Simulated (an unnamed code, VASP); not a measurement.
# C in VASP and in the unnamed code

The input POSCAR:

```
C
1.0
    0.0000000000      1.7833700000      1.7833700000
    1.7833700000      0.0000000000      1.7833700000
    1.7833700000      1.7833700000      0.0000000000
C
2
Direct
    0.7500000000      0.7500000000      0.7500000000
    0.5000000000      0.5000000000      0.5000000000
```

Contents of INCAR.step1:

```
SYSTEM = C
ALGO = Normal
EDIFF = 1E-5
ENCUT = 520
GGA = PE
ISIF = 2
ISMEAR = -1
LASPH = .True.
LCHARG = .False.
LREAL = .False.
LWAVE = .True.
NBANDS = 11
NELM = 80
PREC = Accurate
SIGMA = 0.05
```

Contents of INCAR.step2:

```
SYSTEM = C
AEXX = 0.5
ALGO = Normal
EDIFF = 1E-7
ENCUT = 520
ISIF = 2
ISMEAR = -1
ISTART = 1
LASPH = .True.
LCHARG = .False.
LHFCALC = .True.
LMIXTAU = .True.
LREAL = .False.
LWAVE = .False.
METAGGA = R2SCAN
NBANDS = 11
NELM = 80
PREC = Accurate
PRECFOCK = Normal
SIGMA = 0.05
```

KPOINTS

```
k-points
0
Gamma
  7 7 7
  0 0 0
```

Contents of input.yaml:

```yaml
crystal:
  lattice:
    - [0.0, 1.78337, 1.78337]
    - [1.78337, 0.0, 1.78337]
    - [1.78337, 1.78337, 0.0]
  atoms:
    - { symbol: C, position: [0.75, 0.75, 0.75] }
    - { symbol: C, position: [0.5, 0.5, 0.5] }
hamiltonian:
  xc: r2scan50
  pseudopotentials: { kind: paw }
kpoints:
  mp_grid: { grid: [7, 7, 7] }
  band_path:
    path:
      - [[0.0, 0.0, 0.0], [0.5, 0.0, 0.5], [0.5, 0.25, 0.75], [0.375, 0.375, 0.75], [0.0, 0.0, 0.0], [0.5, 0.5, 0.5], [0.625, 0.25, 0.625], [0.5, 0.25, 0.75], [0.5, 0.5, 0.5], [0.375, 0.375, 0.75]]
      - [[0.625, 0.25, 0.625], [0.5, 0.0, 0.5]]
    npoints: 4
scf:
  occupations: { method: fermi_dirac, width: 0.05 }
  n_extra_bands: 6
output:
  forces: true
  stress: true
  eigenvalues: true
  fatbands: false
  write_density: true
  write_potential: true
  elf: true
  volumetric_format: npy
```

Alike in both runs: functional r2SCAN50; k mesh 7 × 7 × 7; occupations fermi-dirac, width 0.05 eV; no spin polarisation.

|  | VASP | unnamed code |
| --- | --- | --- |
| version | VASP 6.6.1 | unnamed code |
| potentials or method | VASP PAW PBE potentials, release 64 (C) | unnamed-code PAW |
| plane-wave cutoff (eV) | 520 | 500 |
| valence electrons in the cell | 8 | 8 |
| task | single point | band structure |

The unnamed code gave:

```
gap on the k mesh at the Fermi level (eV) : 8.10
least direct gap on the mesh (eV)         : 9.87
pressure (GPa)                            : -18.0
```

Which values does VASP return?

gap on the k mesh at the Fermi level (eV): 8.12; least direct gap on the mesh (eV): 9.88; pressure (GPa): -17.1.

VASP's potentials were made for PBE, not for r2SCAN50. With one functional, cell and mesh, what is left measures potentials, basis and numerics.

The k mesh is coarse, so the values compare programs but aren't converged. Noted on the unnamed code's run: the k mesh misses the band edges, so the gap on the mesh is wider than the one along the path.

Time and hardware:

|  | VASP | unnamed code |
| --- | --- | --- |
| wall time | not given | 51 s |
| run on | 1 core | 2 threads |
| processor | AMD EPYC 9R45 (Zen 5) | Intel Xeon at 2.7 GHz |
| launch command | `mpirun -np 1 vasp_std > vasp.out` | `dft run input.yaml --threads 2 --pin off --max-ram 5632MiB --backend cpu --events-out ev --progress --plain --runs-dir out` |

Each time is that of a single run on a shared host, so it is rough. A time includes anything else that the run computed. The unnamed code was a development build.
